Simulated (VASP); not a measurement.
# CmPd3 (Pm-3m) in VASP: single point with PBE+U

Aim: the single point of CmPd3 with PBE+U.

All numbers are computed with VASP 6.6.1; they aren't measurements. Logs are shortened: lines on timing, memory, paths and dates and some standing lists are left out, and cuts for length are marked.

**1. The cell of the first run**

It takes space group Pm-3m (No. 221, cubic). Conventional cell: a = 4.117 Å, b = 4.117 Å, c = 4.117 Å, α = 90.00°, β = 90.00°, γ = 90.00°. Pd (site symmetry 4/mmm) has 8 Pd at 2.91 Å and 4 Cm at 2.91 Å within 3.8 Å. Within 3.8 Å of Cm (site symmetry m-3m) lie 12 Pd at 2.91 Å.

**2. Single point, PBE+U, collinear spin**

INCAR reads:

```
SYSTEM = CmPd3
PREC = Accurate
ENCUT = 520
EDIFF = 1E-6
ISMEAR = -1
SIGMA = 0.1
LREAL = .False.
LASPH = .True.
NELM = 150
ALGO = Normal
ISIF = 2
LWAVE = .False.
LCHARG = .False.
ISPIN = 2
MAGMOM = 1 -1 1 -0.09
LORBIT = 11
LMAXMIX = 6
LDAU = .True.
LDAUTYPE = 2
LDAUL = -1 3
LDAUU = 0 6
LDAUJ = 0 0
LDAUPRINT = 1
GGA = PE
NBANDS = 36
```

KPOINTS reads:

```
Automatic mesh
0
Gamma
  5 5 5
  0.5 0.5 0.5
```

POSCAR reads:

```
CmPd3
1.0
    4.1168909600      0.0000000000      0.0000000000
    0.0000000000      4.1168909600      0.0000000000
    0.0000000000      0.0000000000      4.1168909600
Pd Cm
3 1
Direct
    0.0000000000      0.5000000000      0.5000000000
    0.5000000000      0.0000000000      0.5000000000
    0.5000000000      0.5000000000      0.0000000000
    0.0000000000      0.0000000000      0.0000000000
```

Potentials or basis: VASP PAW PBE potentials, release 64 (Pd, Cm).

Launch:

```sh
$ cat potpaw_PBE.64/Pd/POTCAR potpaw_PBE.64/Cm/POTCAR > POTCAR
$ mpirun -np 1 vasp_std > vasp.out
```

OUTCAR:

```text
SYSTEM = CmPd3
   PREC = Accurate
   ENCUT = 520
   EDIFF = 1E-6
   ISMEAR = -1
   LREAL = .False.
   LASPH = .True.
   NELM = 150
   ISIF = 2
   ISPIN = 2
   LORBIT = 11
   GGA = PE

 ion  position               nearest neighbor table
   1  0.000  0.500  0.500-   2 2.91   3 2.91   4 2.91   3 2.91   4 2.91   2 2.91   4 2.91   4 2.91
                             2 2.91   3 2.91   3 2.91   2 2.91
   2  0.500  0.000  0.500-   1 2.91   3 2.91   4 2.91   3 2.91   4 2.91   1 2.91   3 2.91   3 2.91
                             1 2.91   4 2.91   4 2.91   1 2.91
   3  0.500  0.500  0.000-   1 2.91   2 2.91   4 2.91   1 2.91   2 2.91   2 2.91   4 2.91   2 2.91
                             1 2.91   4 2.91   1 2.91   4 2.91
   4  0.000  0.000  0.000-   1 2.91   2 2.91   3 2.91   1 2.91   2 2.91   1 2.91   3 2.91   1 2.91
                             2 2.91   3 2.91   2 2.91   3 2.91

  LATTYP: Found a simple cubic cell.
 ALAT       =     4.1168909600

  Lattice vectors:

 A1 = (   4.1168909600,   0.0000000000,   0.0000000000)
 A2 = (   0.0000000000,   4.1168909600,   0.0000000000)
 A3 = (   0.0000000000,   0.0000000000,   4.1168909600)

Analysis of symmetry for initial positions (statically):
=====================================================================
 Subroutine PRICEL returns:
 Original cell was already a primitive cell.

 Routine SETGRP: Setting up the symmetry group for a
 simple cubic supercell.

 Subroutine GETGRP returns: Found 48 space group operations
 (whereof 48 operations were pure point group operations)
 out of a pool of 48 trial point group operations.

The static configuration has the point symmetry O_h .

Analysis of symmetry for dynamics (positions and initial velocities):
=====================================================================
 Subroutine PRICEL returns:
 Original cell was already a primitive cell.

 Routine SETGRP: Setting up the symmetry group for a
 simple cubic supercell.

 Subroutine GETGRP returns: Found 48 space group operations
 (whereof 48 operations were pure point group operations)
 out of a pool of 48 trial point group operations.

The dynamic configuration has the point symmetry O_h .

Analysis of structural, dynamic, and magnetic symmetry:
=====================================================================
 Subroutine PRICEL returns:
 Original cell was already a primitive cell.

 Routine SETGRP: Setting up the symmetry group for a
 simple cubic supercell.

 Subroutine GETGRP returns: Found 16 space group operations
 (whereof 16 operations were pure point group operations)
 out of a pool of 48 trial point group operations.

The overall configuration has the point symmetry D_4h.

 Subroutine INISYM returns: Found 16 space group operations
 (whereof 16 operations are pure point group operations),
 and found     1 'primitive' translations

----------------------------------------------------------------------------------------

                                     Primitive cell

  volume of cell :      69.7763

[... 140 lines left out ...]

spin component  2

  0.0164  0.0000 -0.0040 -0.0000 -0.0000 -0.0000  0.0000
  0.0000  0.9999  0.0000 -0.0000 -0.0000  0.0000  0.0000
 -0.0040  0.0000  0.0185  0.0000  0.0000  0.0000  0.0000
 -0.0000 -0.0000  0.0000  0.9521  0.0000  0.1979  0.0000
 -0.0000 -0.0000  0.0000  0.0000  0.2064 -0.0000 -0.3797
 -0.0000  0.0000  0.0000  0.1979 -0.0000  0.0656 -0.0000
  0.0000  0.0000  0.0000  0.0000 -0.3797 -0.0000  0.8113

 occupancies and eigenvectors

  o =  0.0133  v =  0.0000  0.0000  0.0000  0.0000  0.0000  0.0000  0.0000  0.7906  0.0000  0.6124  0.0000 -0.0000 -0.0000 -0.0000      0.0000  0.0000  0.0000  0.0000  0.0000  0.0000  0.0000  0.0000  0.0000  0.0000  0.0000  0.0000  0.0000  0.0000
  o =  0.0161  v =  0.0000  0.0000 -0.0000  0.9787  0.0004  0.2055 -0.0007  0.0000  0.0000  0.0000  0.0000  0.0000  0.0000  0.0000      0.0000  0.0000  0.0000  0.0000  0.0000  0.0000  0.0000  0.0000  0.0000  0.0000  0.0000  0.0000  0.0000  0.0000
  o =  0.0161  v = -0.0000  0.0000 -0.0000  0.0008 -0.4369  0.0002  0.8995  0.0000  0.0000  0.0000  0.0000  0.0000  0.0000  0.0000      0.0000  0.0000  0.0000  0.0000  0.0000  0.0000  0.0000  0.0000  0.0000  0.0000  0.0000  0.0000  0.0000  0.0000
  o =  0.0195  v =  0.0000  1.0000 -0.0000 -0.0000  0.0000 -0.0000 -0.0000  0.0000  0.0000  0.0000  0.0000  0.0000  0.0000  0.0000      0.0000  0.0000  0.0000  0.0000  0.0000  0.0000  0.0000  0.0000  0.0000  0.0000  0.0000  0.0000  0.0000  0.0000
  o =  0.0216  v =  0.0000  0.0000  0.0000  0.0000  0.0000  0.0000  0.0000 -0.6124  0.0000  0.7906  0.0000 -0.0000 -0.0000 -0.0000      0.0000  0.0000  0.0000  0.0000  0.0000  0.0000  0.0000  0.0000  0.0000  0.0000  0.0000  0.0000  0.0000  0.0000
  o =  0.0234  v =  0.0000  0.0000  0.0000  0.0000  0.0000  0.0000  0.0000  0.0000  0.0000 -0.0000  0.0070 -0.9003 -0.0330 -0.4339      0.0000  0.0000  0.0000  0.0000  0.0000  0.0000  0.0000  0.0000  0.0000  0.0000  0.0000  0.0000  0.0000  0.0000
  o =  0.0234  v =  0.0000  0.0000  0.0000  0.0000  0.0000  0.0000  0.0000  0.0000  0.0000 -0.0000  0.2083  0.0304 -0.9775  0.0147      0.0000  0.0000  0.0000  0.0000  0.0000  0.0000  0.0000  0.0000  0.0000  0.0000  0.0000  0.0000  0.0000  0.0000
  o =  0.9942  v =  0.0000  0.0000  0.0000  0.0000  0.0000  0.0000  0.0000  0.0000 -0.0000  0.0000  0.0011 -0.4341  0.0002  0.9009      0.0000  0.0000  0.0000  0.0000  0.0000  0.0000  0.0000  0.0000  0.0000  0.0000  0.0000  0.0000  0.0000  0.0000
  o =  0.9942  v =  0.0000  0.0000  0.0000  0.0000  0.0000  0.0000  0.0000 -0.0000  0.0000  0.0000  0.9780  0.0005  0.2085 -0.0010      0.0000  0.0000  0.0000  0.0000  0.0000  0.0000  0.0000  0.0000  0.0000  0.0000  0.0000  0.0000  0.0000  0.0000
  o =  0.9952  v =  0.7906 -0.0000  0.6124  0.0000  0.0000 -0.0000  0.0000  0.0000  0.0000  0.0000  0.0000  0.0000  0.0000  0.0000      0.0000  0.0000  0.0000  0.0000  0.0000  0.0000  0.0000  0.0000  0.0000  0.0000  0.0000  0.0000  0.0000  0.0000
  o =  0.9960  v =  0.0000  0.0000 -0.0000 -0.0019  0.8995  0.0089  0.4369  0.0000  0.0000  0.0000  0.0000  0.0000  0.0000  0.0000      0.0000  0.0000  0.0000  0.0000  0.0000  0.0000  0.0000  0.0000  0.0000  0.0000  0.0000  0.0000  0.0000  0.0000
  o =  0.9960  v = -0.0000  0.0000  0.0000  0.2055  0.0082 -0.9786  0.0040  0.0000  0.0000  0.0000  0.0000  0.0000  0.0000  0.0000      0.0000  0.0000  0.0000  0.0000  0.0000  0.0000  0.0000  0.0000  0.0000  0.0000  0.0000  0.0000  0.0000  0.0000
  o =  0.9972  v = -0.6124 -0.0000  0.7906 -0.0000  0.0000  0.0000  0.0000  0.0000  0.0000  0.0000  0.0000  0.0000  0.0000  0.0000      0.0000  0.0000  0.0000  0.0000  0.0000  0.0000  0.0000  0.0000  0.0000  0.0000  0.0000  0.0000  0.0000  0.0000
  o =  0.9999  v =  0.0000  0.0000  0.0000  0.0000  0.0000  0.0000  0.0000 -0.0000 -1.0000 -0.0000  0.0000  0.0000  0.0000 -0.0000      0.0000  0.0000  0.0000  0.0000  0.0000  0.0000  0.0000  0.0000  0.0000  0.0000  0.0000  0.0000  0.0000  0.0000

 number of electron      48.0000005 magnetization       1.0559672

 Free energy of the ion-electron system (eV)
  ---------------------------------------------------
  ext. energy  EPLUGINS =         0.00000000
  ---------------------------------------------------
  free energy    TOTEN  =       -31.67219147 eV

  energy without entropy =      -31.61899843  energy(sigma->0) =      -31.64559495

 E-fermi :  10.3418     XC(G=0): -12.7056

 val. band max:       10.3261437851   @ k =   0.3000   0.1000   0.3000
 cond. band min:      10.4445803141   @ k =   0.3000   0.5000   0.3000
 fundamental gap:      0.1184365289
 Fermi energy:        10.3417932128

 spin component 1

 k-point     1 :       0.1000    0.1000    0.1000
  band No.  band energies     occupation
      1     -39.5214      1.00000
      2      -9.8096      1.00000
      3      -9.7533      1.00000
      4      -9.7402      1.00000
      5       4.1545      1.00000
      6       5.5306      1.00000
[... 691 lines left out ...]
     35      17.2827      0.00000
     36      19.3693      0.00000
 Fermi energy:        10.3417932128

 spin component 2

 k-point     1 :       0.1000    0.1000    0.1000
  band No.  band energies     occupation
      1     -38.9880      1.00000
      2      -9.4114      1.00000
      3      -9.3943      1.00000
      4      -9.3358      1.00000
      5       4.2059      1.00000
      6       5.5784      1.00000
[... 691 lines left out ...]
     35      17.5033      0.00000
     36      19.4925      0.00000

------------------------ aborting loop because EDIFF is reached ----------------------------------------

  FORCE on cell =-STRESS in cart. coord.  units (eV):
  Direction    XX          YY          ZZ          XY          YZ          ZX
  --------------------------------------------------------------------------------------
  -------------------------------------------------------------------------------------
  Total        2.4544299      2.4523823      2.4544299      0.0000000     -0.0000000     -0.0000000
  in kB       56.3576828     56.3106651     56.3576828      0.0000000     -0.0000000     -0.0000000
  external PRESSURE =      56.3420103 kB  Pullay stress =       0.0000000 kB

 VOLUME and BASIS-vectors are now :
 -----------------------------------------------------------------------------
  energy-cutoff  :      520.00
  volume of cell :       69.78
      direct lattice vectors                 reciprocal lattice vectors
     4.116890960  0.000000000  0.000000000     0.242901745  0.000000000  0.000000000
     0.000000000  4.116890960  0.000000000     0.000000000  0.242901745  0.000000000
     0.000000000  0.000000000  4.116890960     0.000000000  0.000000000  0.242901745

 POSITION                                       TOTAL-FORCE (eV/Angst)
 -----------------------------------------------------------------------------------
      0.00000      2.05845      2.05845         0.000000      0.000000      0.000000
      2.05845      0.00000      2.05845         0.000000      0.000000      0.000000
      2.05845      2.05845      0.00000         0.000000      0.000000      0.000000
      0.00000      0.00000      0.00000         0.000000      0.000000      0.000000
 -----------------------------------------------------------------------------------
    total drift:                               -0.000000     -0.000000     -0.000000

  FREE ENERGIE OF THE ION-ELECTRON SYSTEM (eV)
  ---------------------------------------------------
  free  energy   TOTEN  =       -31.6721914705 eV

  energy  without entropy=      -31.6189984279  energy(sigma->0) =      -31.64559495

 total charge

# of ion       s       p       d       f       tot
--------------------------------------------------
    1        0.495   0.382   8.607   0.000   9.484
    2        0.495   0.381   8.607   0.000   9.483
    3        0.495   0.382   8.607   0.000   9.484
    4        2.235   6.260   0.885   7.082  16.461
--------------------------------------------------
tot          3.719   7.405  26.706   7.082  44.911

 magnetization (x)

# of ion       s       p       d       f       tot
--------------------------------------------------
    1        0.002   0.010   0.001   0.000   0.013
    2        0.003   0.010   0.005   0.000   0.019
    3        0.002   0.010   0.001   0.000   0.013
    4        0.006  -0.008   0.026   0.963   0.987
--------------------------------------------------
tot          0.014   0.022   0.033   0.963   1.032
```

Run time: 4.8 min. Hardware: 1 thread of Intel Xeon Platinum 8488C (Sapphire Rapids), shared host; peak memory 0.26 GiB.

What came out:

```yaml
Free_energy: -31.6722 eV
Pressure: 5.6 GPa
Net_moment: 1.06 μB per cell
Site_moments: Pd +0.01, +0.02 (each value once); Cm +0.99 μB
Valence_electrons_inside_the_program's_atomic_spheres: Pd 9.48; Cm 16.46
```

Eigenvalues of the final occupation matrices:
| site | spin | trace | eigenvalues |
| --- | --- | --- | --- |
| site 4 f | 1 | 4.04 | 0.02 0.02 0.02 1.00 1.00 1.00 1.00 |
| site 4 f | 2 | 3.07 | 0.01 0.02 0.02 0.02 0.99 0.99 1.00 |

Caveat: the magnetic or orbital state may not be the lowest; the cell stands under pressure; spin-orbit coupling is left out, which moves the levels of the heavy elements; the U is typed as a test and isn't derived for this compound.
